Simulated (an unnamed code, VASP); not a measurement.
## One calculation of AlCu, two programs

```
Cu Al
1.0
     0.00000    2.49763    2.49763
     2.49763    0.00000    2.49763
     2.49763    2.49763    0.00000
Cu Al
1 1
Direct
  0.00000 0.00000 0.00000
  0.50000 0.50000 0.50000
```

Alike in both runs: functional r2SCAN; k mesh 13 × 13 × 13; occupations fermi-dirac, width 0.08 eV; no spin polarisation.

The unnamed code relaxed the structure, and its values are those at the end. VASP's run is a single point on that final structure, the one shown.

|  | VASP | unnamed code |
| --- | --- | --- |
| version | VASP 6.6.1 | unnamed code |
| potentials or method | VASP PAW PBE potentials, release 64 (Cu, Al) | PAW with the unnamed code's default frozen-core files, scalar-relativistic |
| plane-wave cutoff (eV) | 520 | 500 |
| valence electrons in the cell | 14 | 22 |

|  | VASP | unnamed code | unnamed code less VASP |
| --- | --- | --- | --- |
| pressure (GPa) | 0.0 | 0.0 | +0.05 |

VASP's potentials were made for PBE, not for r2SCAN. VASP's potentials hold 14 valence electrons a cell and the unnamed code's 22, so a difference there can come from the potentials and not from the codes.

Run times:

|  | unnamed code | VASP |
| --- | --- | --- |
| wall time | 21 s | not given |
| run on | 1 thread | 1 core |
| processor | Arm Neoverse V2 | Intel Xeon 6975P-C (Granite Rapids) |
| launch command | `dft run input.yaml --threads 1 --pin off --max-ram 2048MiB --backend cpu --events-out ev --progress --plain --runs-dir out` | `mpirun -np 1 vasp_std > vasp.out` |

Each run was timed once on a shared host, so it is rough. The unnamed code's time covers its whole relaxation, of 4 steps. The unnamed code was a development build. These times show the scale of the cost.
